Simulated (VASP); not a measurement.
## Pb: single point with PBEsol

The system is Pb.

```
Pb
1.0
    -2.03545    2.03545    1.87262
     2.03545   -2.03545    1.87262
     2.03545    2.03545   -1.87262
Pb
1
Direct
  0.00000 0.00000 0.00000
```

This cell differs from its parent crystal: ratio of the length along z to the lengths across it x 0.92, volume and fractional coordinates fixed.

```
Program                : VASP 6.6.1
Task                   : single point
Functional             : PBEsol
Potentials or basis    : VASP PAW PBE potentials, release 64 (Pb_d)
Cutoff                 : 520 eV
k mesh                 : 18 × 18 × 18
Occupations            : gaussian, width 0.15 eV
Spin                   : no spin polarisation
Dipole correction      : no
Further INCAR settings : ALGO = Fast; EDIFF = 1e-06; NBANDS = 13
```

The pressure is -1.6 GPa and the band gap on the k mesh is zero (bands 7 and 8 overlap by 9.07 eV).

Stress tensor (GPa, compression positive):
```
-1.23  0.00  0.00
 0.00 -1.23  0.00
 0.00  0.00 -2.36
```

Levels at points of the mesh, in eV from the Fermi level:
| k point | band 4 | band 5 | band 6 | band 7 | band 8 | band 9 | band 10 | band 11 |
| --- | --- | --- | --- | --- | --- | --- | --- | --- |
| (0.00, 0.00, 0.00) | -16.82 | -16.75 | -11.60 | 7.16 | 7.16 | 7.87 | 10.98 | 10.98 |
| (0.50, 0.00, 0.00) | -16.75 | -16.64 | -7.70 | -3.86 | 3.14 | 4.66 | 7.10 | 8.49 |
| (0.50, 0.50, 0.00) | -16.80 | -16.65 | -8.13 | -4.07 | 4.12 | 6.01 | 8.31 | 9.77 |
| (0.50, 0.50, 0.50) | -16.68 | -16.66 | -5.34 | -0.79 | -0.79 | 0.69 | 4.19 | 5.14 |

Run time: 82 s on 1 thread of Intel(R) Xeon(R) 6975P-C (Granite Rapids), on a shared host, peak memory 0.3 GiB.

Caveat: the PAW data sets were made with another functional, which shifts forces and pressure a little; spin-orbit coupling is left out, which moves the levels of the heavy elements.
